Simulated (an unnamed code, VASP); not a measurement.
## One calculation of ScAl3F, two programs

```
Sc Al F
1.0
     4.06257    0.00000    0.00000
    -2.03128    3.51829    0.00000
     0.00000    0.00000    6.38631
Sc Al F
1 3 1
Direct
  0.00000 0.00000 0.50000
  0.00000 0.00000 0.85094
  0.00000 0.00000 0.14906
  0.33333 0.66667 0.50000
  0.66667 0.33333 0.50000
```

Alike in both runs: task single point; functional PBE; k mesh 6 × 6 × 4; occupations gaussian, width 0.1 eV; no spin polarisation.

|  | VASP | unnamed code |
| --- | --- | --- |
| version | VASP 6.6.1 | unnamed code |
| potentials or method | VASP PAW PBE potentials, release 64 (Sc_sv, Al, F) | scalar-relativistic, plane waves, PAW |
| plane-wave cutoff (eV) | 520 | 420 |
| valence electrons in the cell | 27 | 27 |

VASP gave:

```
gap on the k mesh at the Fermi level (eV) : none
rms of the force components (eV/Å)        : 2.554
```

Task: Estimate the unnamed code's values.

Result: gap on the k mesh at the Fermi level (eV): none; rms of the force components (eV/Å): 2.555.

Atom by atom the forces differ by 0.001 eV/Å (rms over components). A gap of «none» marks a metal or a gap that the smearing closes.

How long it took:

|  | VASP | unnamed code |
| --- | --- | --- |
| wall time | not given | 5.8 s |
| run on | 1 core | 1 thread |
| processor | virtual AMD Turin | Intel Xeon at 2.7 GHz |
| launch command | `mpirun -np 1 vasp_std > vasp.out` | `dft run input.yaml --threads 1 --pin off --max-ram 2560MiB --backend cpu --events-out ev --progress --plain --runs-dir out` |

Each time is that of a single run on a shared host, so it is rough. A time includes anything else that the run computed. The unnamed code was a development build. These times show the scale of the cost.
